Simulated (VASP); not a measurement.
Wanted: the native input for a VASP 6.6.1 run.

| Property | Result |
| --- | --- |
| Task | single point |
| Functional | PBE |
| Potentials or basis | VASP PAW PBE potentials, release 64 (Hf_pv, S, Se) |
| Cutoff | 400 eV |
| k mesh | 6 × 6 × 1, shifted |
| Occupations | gaussian, width 0.01 eV |
| Spin | no spin polarisation |
| Dipole correction | yes |
| Further INCAR settings | ALGO = Normal; EDIFF = 1e-06; NBANDS = 18; NELMDL = -8 |

The structure of HfSeS lies in POSCAR:

```
HfSeS
1.0
    3.7102804662      0.0000000000      0.0000000000
   -1.8551402331      3.2131971389      0.0000000000
    0.0000000000      0.0000000000     30.6188255920
Hf S Se
1 1 1
Direct
    0.0000000000      0.0000000000      0.2963609552
    0.3333333333      0.6666666667      0.3413978378
    0.6666666667      0.3333333333      0.2440516448
```

These files were run (other wordings do the same):

INCAR

```
SYSTEM = HfSeS
PREC     = Accurate       ! precision mode
ENCUT    = 400            ! plane-wave cutoff, eV
EDIFF    = 1E-6           ! SCF threshold, eV
ISMEAR   = 0              ! smearing method
SIGMA    = 0.01           ! smearing width, eV
LREAL    = .False.        ! projectors in reciprocal space
LASPH    = .True.         ! aspherical terms in the spheres
NELM     = 120            ! most SCF steps
ALGO     = Normal         ! electronic algorithm
ISIF     = 2              ! what is computed and relaxed
LWAVE    = .False.        ! write WAVECAR
LCHARG   = .False.        ! write CHGCAR
LDIPOL   = .True.       
IDIPOL   = 3            
DIPOL    = 0.5 0.5 0.294
GGA      = PE             ! functional
NBANDS   = 18             ! bands
GGA_COMPAT= .False.      
NELMDL   = -8
```

KPOINTS

```
Automatic mesh
0
Gamma
  6 6 1
  0 0 0.5
```

Potentials or basis: VASP PAW PBE potentials, release 64 (Hf_pv, S, Se).

Run with:

```sh
$ cat potpaw_PBE.64/Hf_pv/POTCAR potpaw_PBE.64/S/POTCAR potpaw_PBE.64/Se/POTCAR > POTCAR
$ mpirun -np 1 vasp_std > vasp.out
```

Results of the run:

```
Largest force          : 0.209 eV/Å
Band gap on the k mesh : 0.90 eV (least direct gap 1.64 eV)
```

Caveat: spin-orbit coupling is left out, which moves the levels of the heavy elements.

Run time: 44 s on 1 thread of Intel Xeon 8481C, on a shared host, peak memory 0.34 GiB.
